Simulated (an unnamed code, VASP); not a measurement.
# Ga2SbP3 in VASP and in the unnamed code

```xyz
12
Lattice="0.0000 -3.4668 0.0000 -6.9336 0.0000 0.0000 0.0000 0.0000 -9.0674" Properties=species:S:1:pos:R:3 pbc="T T T"
Ga   -5.2002   -1.7334   -1.4652
Ga   -1.7334   -1.7334   -1.4652
Ga   -5.2002   -1.7334   -7.6022
Ga   -1.7334   -1.7334   -7.6022
Sb   -5.2002   -1.7334   -4.5337
Sb   -1.7334   -1.7334   -4.5337
P    -6.9336    0.0000   -9.0674
P    -3.4668    0.0000   -9.0674
P    -3.4668   -3.4668   -2.5150
P     0.0000   -3.4668   -2.5150
P    -3.4668    0.0000   -6.5524
P     0.0000    0.0000   -6.5524
```

Alike in both runs: task single point; functional PBE; k mesh 6 × 4 × 4; occupations gaussian, width 0.2 eV; no spin polarisation.

|  | VASP | unnamed code |
| --- | --- | --- |
| version | VASP 6.6.1 | unnamed code |
| potentials or method | VASP PAW PBE potentials, release 64 (Ga_d, Sb, P) | scalar-relativistic, plane waves, PAW |
| plane-wave cutoff (eV) | 500 | 420 |
| valence electrons in the cell | 92 | 112 |

```tsv
	VASP	unnamed code	unnamed code less VASP
gap on the k mesh at the Fermi level (eV)	none	none	-
pressure (GPa)	0.0	0.1	+0.08
traceless stress, the component that is largest in VASP (GPa)	-0.19	-0.14	+0.046
rms of the force components (eV/Å)	0.020	0.021	+0.0011
```

Atom by atom the forces differ by 0.001 eV/Å (rms over components). A gap of «none» marks a metal or a gap that the smearing closes. VASP's potentials hold 92 valence electrons a cell and the unnamed code's 112, so a difference there can come from the potentials and not from the codes.

Spin-orbit coupling is off throughout.

Cost of the runs:

- unnamed code: 33 s of wall time on 1 thread of an Intel Xeon Platinum 8375C (Ice Lake), started by `dft run input.yaml --threads 1 --pin off --max-ram 2560MiB --backend cpu --events-out ev --progress --plain --runs-dir out`.

Each time is that of a single run on a host shared with other jobs, which can slow it. A run may also have computed things that aren't shown. The unnamed code was a development build.
